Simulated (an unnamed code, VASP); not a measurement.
One calculation of HfHO2, two programs

The input INCAR:

```
ALGO = Normal
DIPOL = 0.5 0.5 0.313
EDIFF = 1E-6
ENCUT = 520
GGA = PE
GGA_COMPAT = F
IDIPOL = 3
ISIF = 2
ISMEAR = 0
ISPIN = 2
IVDW = 12
LASPH = T
LCHARG = F
LDIPOL = T
LMAXMIX = 4
LORBIT = 11
LREAL = F
LWAVE = F
MAGMOM = 0 0 0 1
NBANDS = 24
NELM = 200
NELMDL = -8
PREC = Accurate
SIGMA = 0.05
```

The input KPOINTS:

```
k-points
0
Gamma
  9 9 1
```

Contents of POSCAR:

```
HfHO2
1.0
    3.2429183338      0.0000000000      0.0000000000
   -1.6214591669      2.8084496594      0.0000000000
    0.0000000000      0.0000000000     18.9470812416
Hf O H
1 2 1
Direct
    0.0000000000      0.0000000000      0.2624964002
    0.3333333333      0.6666666667      0.3138784896
    0.6666666667      0.3333333333      0.2111143109
    0.7777777778      0.2222222222      0.4642974361
```

Input for the unnamed code:

```yaml
crystal:
  lattice:
    - [3.2429183338, 0.0, 0.0]
    - [-1.6214591669, 2.8084496594, 0.0]
    - [0.0, 0.0, 18.9470812416]
  atoms:
    - { symbol: Hf, position: [0.0, 0.0, 0.2624964002] }
    - { symbol: O, position: [0.3333333333, 0.6666666667, 0.3138784896] }
    - { symbol: O, position: [0.6666666667, 0.3333333333, 0.2111143109] }
    - { symbol: H, position: [0.7777777778, 0.2222222222, 0.4642974361], spin: 1.0 }
basis:
  ecutwfc: 420
kpoints:
  mp_grid: { grid: [9, 9, 1] }
hamiltonian:
  xc: pbe
  pseudopotentials: { kind: paw, paw: { folder: soft_1 } }
  dispersion: d3bj
scf:
  occupations: { method: gaussian, width: 0.05 }
output:
  forces: true
  eigenvalues: true
  populations: true
magnetization:
  spin_polarized: true
efield:
  axis: 3
  dipole_correction: true
  ramp_width: 0.04
```

Alike in both runs: task single point; functional PBE; dispersion D3(BJ); k mesh 9 × 9 × 1; occupations gaussian, width 0.05 eV; collinear spin.

|  | VASP | unnamed code |
| --- | --- | --- |
| version | VASP 6.6.1 | unnamed code |
| potentials or method | VASP PAW PBE potentials, release 64 (Hf_pv, O, H) | scalar-relativistic, plane waves, PAW |
| plane-wave cutoff (eV) | 520 | 420 |
| valence electrons in the cell | 23 | 39 |

VASP gave:

- gap on the k mesh at the Fermi level (eV): 3.86
- least direct gap on the mesh (eV): 4.07
- rms of the force components (eV/Å): 0.087
- net moment per atom (μB): 0.25
- size of the moment on the site where the two differ most (μB): 0.38

Estimate the unnamed code's values.

gap on the k mesh at the Fermi level (eV): 3.91; least direct gap on the mesh (eV): 4.13; rms of the force components (eV/Å): 0.009; net moment per atom (μB): 0.25; size of the moment on the site where the two differ most (μB): 0.91.

Site moments also hang on the region over which each program counts them. Atom by atom the forces differ by 0.085 eV/Å (rms over components). VASP's potentials hold 23 valence electrons a cell and the unnamed code's 39, so a difference there can come from the potentials and not from the codes. The unnamed code's warnings: stability check not made.

Spin-orbit coupling is off throughout.

How long it took:

|  | unnamed code | VASP |
| --- | --- | --- |
| wall time | 30 s | not given |
| run on | 1 thread | 1 core |
| processor | Arm Neoverse V2 | virtual AMD Turin |
| launch command | `dft run input.yaml --threads 1 --pin off --max-ram 3072MiB --backend cpu --events-out ev --progress --plain --runs-dir out` | `mpirun -np 1 vasp_std > vasp.out` |

Each run was timed once on a shared host, so it is rough. A time includes anything else that the run computed. The unnamed code was a development build. These times show the scale of the cost.
